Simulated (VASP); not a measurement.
Input of a VASP 6.6.1 run:

INCAR

```
SYSTEM = CaMg3
PREC = Accurate
ENCUT = 520
EDIFF = 1E-6
ISMEAR = 0
SIGMA = 0.1
LREAL = .FALSE.
LASPH = .TRUE.
NELM = 80
ALGO = Fast
ISIF = 2
LWAVE = .FALSE.
LCHARG = .FALSE.
GGA = PS
NBANDS = 16
```

The input KPOINTS:

```
regular mesh
0
G
  6 6 6
  0 0 0
```

The input POSCAR:

```
CaMg3
1.0
    4.7768325073      0.0176642202     -0.0483243059
    0.0176642202      4.7317022916      0.0648541573
   -0.0483243059      0.0648541573      4.8021324642
Ca Mg
1 3
Direct
   -0.0070407011      0.0101758462      0.0061914244
    0.4758597195      0.5232543280     -0.0232793975
    0.5075531479     -0.0020251747      0.4889065103
    0.0054650220      0.4735107107      0.4923109047
```

Potentials or basis: VASP PAW PBE potentials, release 64 (Ca_sv, Mg).

The run is started by

```console
$ cat potpaw_PBE.64/Ca_sv/POTCAR potpaw_PBE.64/Mg/POTCAR > POTCAR
$ mpirun -np 1 vasp_std > vasp.out
```

(1) Estimate the pressure.

(2) Estimate the largest force.

Results:

(1) -0.4 GPa.

(2) 0.408 eV/Å.

Caveat: the cell differs from its parent crystal (atoms moved at random and the cell strained at random); the PAW data sets were made with another functional, which shifts forces and pressure a little.

Cost: the PBEsol single point behind this (4 atoms in its input) took 5.4 min on one MPI rank of Intel Xeon 8259CL. The host was shared with other jobs, which can slow a run.
